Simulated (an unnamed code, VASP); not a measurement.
**One calculation of MnAs, two programs**

INCAR

```
ALGO = Normal
EDIFF = 1E-7
EDIFFG = -0.01
ENCUT = 500
GGA = PE
GGA_COMPAT = F
IBRION = 2
ISIF = 3
ISMEAR = 0
LASPH = T
LCHARG = F
LDAU = T
LDAUJ = 0 0
LDAUL = 2 -1
LDAUPRINT = 1
LDAUTYPE = 2
LDAUU = 4 0
LMAXMIX = 4
LREAL = F
LWAVE = F
NELM = 200
NELMIN = 4
NSW = 80
PREC = Accurate
SIGMA = 0.05
```

KPOINTS

```
k-points
0
Gamma
  14 14 8
```

Contents of POSCAR:

```
MnAs
1.0
    3.7172000000      0.0000000000      0.0000000000
   -1.8586000000      3.2191896309      0.0000000000
    0.0000000000      0.0000000000      5.7044000000
Mn As
2 2
Direct
    0.0000000000      0.0000000000      0.0000000000
    0.0000000000      0.0000000000      0.5000000000
    0.3333333333      0.6666666667      0.2500000000
    0.6666666667      0.3333333333      0.7500000000
```

Input for the unnamed code:

```yaml
crystal:
  lattice:
    - [3.7172, 0.0, 0.0]
    - [-1.8586, 3.2191896309, 0.0]
    - [0.0, 0.0, 5.7044]
  atoms:
    - { symbol: Mn, position: [0.0, 0.0, 0.0] }
    - { symbol: Mn, position: [0.0, 0.0, 0.5] }
    - { symbol: As, position: [0.3333333333, 0.6666666667, 0.25] }
    - { symbol: As, position: [0.6666666667, 0.3333333333, 0.75] }
scf:
  occupations: { method: gaussian, width: 0.05 }
output:
  forces: true
  stress: true
hamiltonian:
  hubbard: { sites: [{ species: Mn, l: d, u_eff: 4.0 }] }
  xc: pbe
relax:
  f_tol: 0.01
  cell: { stress_tol: 0.05 }
kpoints:
  mp_grid: { grid: [14, 14, 8] }
```

Alike in both runs: task relaxation of cell and atoms; functional PBE; k mesh 14 × 14 × 8; occupations gaussian, width 0.05 eV; no spin polarisation; Hubbard terms Mn d U = 4.0 eV.

```csv
,VASP,unnamed code
version,VASP 6.6.1,unnamed code
potentials or method,"VASP PAW PBE potentials, release 64 (Mn_pv, As)","scalar-relativistic, plane waves, PAW"
plane-wave cutoff (eV),500,420
valence electrons in the cell,36,60
```

The unnamed code gave:

| Item | Value |
| --- | --- |
| relaxed volume (Å³/atom) | 14.55 |
| relaxed length of the cell vector where the two differ most in proportion (Å) | 5.808 |

Estimate VASP's values.

relaxed volume (Å³/atom): 14.57; relaxed length of the cell vector where the two differ most in proportion (Å): 5.791.

The programs project onto different local orbitals, so the same U acts differently, and such runs can settle in different states. VASP's potentials hold 36 valence electrons a cell and the unnamed code's 60, so a difference there can come from the potentials and not from the codes. The unnamed code's warnings: filled band counts differ across k points.

Cost of the runs:

- unnamed code: 49 s of wall time on 4 threads of an Intel Xeon Platinum 8375C (Ice Lake), started by `dft run input.yaml --threads 4 --pin off --max-ram 8192MiB --backend cpu --events-out ev --progress --plain --runs-dir out`.

Each time is that of a single run on a host shared with other jobs, which can slow it. The unnamed code's time covers its whole relaxation, of 6 steps. The unnamed code was a development build. These times show the scale of the cost.
